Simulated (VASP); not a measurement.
Wanted: the native input for a VASP 6.6.1 run.

```
Task                   : single point
Functional             : PBE
Potentials or basis    : VASP PAW PBE potentials, release 64 (Fe_sv)
Cutoff                 : 690 eV
k mesh                 : 13 × 13 × 13
Occupations            : fermi-dirac, width 0.1 eV
Spin                   : no spin polarisation
Dipole correction      : no
Further INCAR settings : ALGO = Normal; EDIFF = 1e-06; NBANDS = 23
```

The structure of Fe lies in POSCAR:

```
Fe
1.0
    0.0000000000      2.4377993968      2.4377993968
    2.4377993968      0.0000000000      2.4377993968
    2.4377993968      2.4377993968      0.0000000000
Fe
2
Direct
    0.1250000000      0.1250000000      0.1250000000
    0.8750000000      0.8750000000      0.8750000000
```

This isn't the form of Fe at room conditions, which is bcc.

The input as run:

INCAR

```
SYSTEM = Fe
PREC     = Accurate       ! precision mode
ENCUT    = 690            ! plane-wave cutoff, eV
EDIFF    = 1E-6           ! SCF threshold, eV
ISMEAR   = -1             ! smearing method
SIGMA    = 0.1            ! smearing width, eV
LREAL    = .FALSE.        ! projectors in reciprocal space
LASPH    = .TRUE.         ! aspherical terms in the spheres
NELM     = 120            ! most SCF steps
ALGO     = Normal         ! electronic algorithm
ISIF     = 2              ! what is computed and relaxed
LWAVE    = .FALSE.        ! write WAVECAR
LCHARG   = .FALSE.        ! write CHGCAR
GGA      = PE             ! functional
NBANDS   = 23             ! bands
GGA_COMPAT= .FALSE.
```

KPOINTS

```
regular mesh
0
G
  13 13 13
  0 0 0
```

Potentials or basis: VASP PAW PBE potentials, release 64 (Fe_sv).

The run is started by

```sh
$ cat potpaw_PBE.64/Fe_sv/POTCAR > POTCAR
$ mpirun -np 1 vasp_std > vasp.out
```

It gave:

| Quantity | Value |
| --- | --- |
| Pressure | -1.2 GPa |
| Band gap on the k mesh | zero (bands 16 and 17 overlap by 0.79 eV) |

Caveat: the run has no spin polarisation.

Wall time 68 s on 1 thread of Intel(R) Xeon(R) Platinum 8488C (Sapphire Rapids), with other jobs on the host, peak memory 0.21 GiB.
